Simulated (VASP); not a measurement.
Runs of VASP 6.6.1 on SrTe. The structure is that of space group F-43m (No. 216), or close to it. The cells are those of the table. 

```tsv
level	cell	k mesh	smearing	grid for exact exchange (PRECFOCK)	screening parameter	gap on the mesh (eV)	pressure (GPa)
PBE	a = 5.320 Å, angles 59.4°, 2 atoms	6 × 6 × 6	fermi-dirac 0.02 eV	-	-	2.72	-0.1
HSE06	a = 5.320 Å, angles 59.4°, 2 atoms	4 × 4 × 4	gaussian 0.01 eV	Normal	0.2079 1/Å	3.48	-0.3
r2SCAN	a = 5.268, b = 5.289, c = 5.289 Å, angles 59.7, 60.1, 60.1°, 2 atoms	6 × 6 × 6	gaussian 0.01 eV	-	-	(a)	-0.1
r2SCAN	a = 5.320 Å, angles 59.4°, 2 atoms	6 × 6 × 6	gaussian 0.01 eV	-	-	3.18	-0.3
```

Alike in all rows: task single point; potentials or basis VASP PAW PBE potentials, release 64 (Sr_sv, Te); no spin polarisation; cutoff (eV) 520.

Problem. Estimate the missing entries.

Solution. (a) 3.20.

Caveats: spin-orbit coupling is left out, which moves the levels of the heavy elements; the PAW data sets were made with another functional, which shifts forces and pressure a little (some runs).

A k mesh can miss the band edges, and the runs leave out spin-orbit coupling on Sr, Te.

Wall times with 2 atoms in the input: PBE single point, 40 s; r2SCAN single point (2 runs), 1.8 to 2 min each; HSE06 single point, 12 min. They ran on one MPI rank of Intel Xeon Platinum 8488C (Sapphire Rapids). The times give a sense of scale, and aren't a controlled comparison. The hosts were shared with other jobs, which can slow a run.
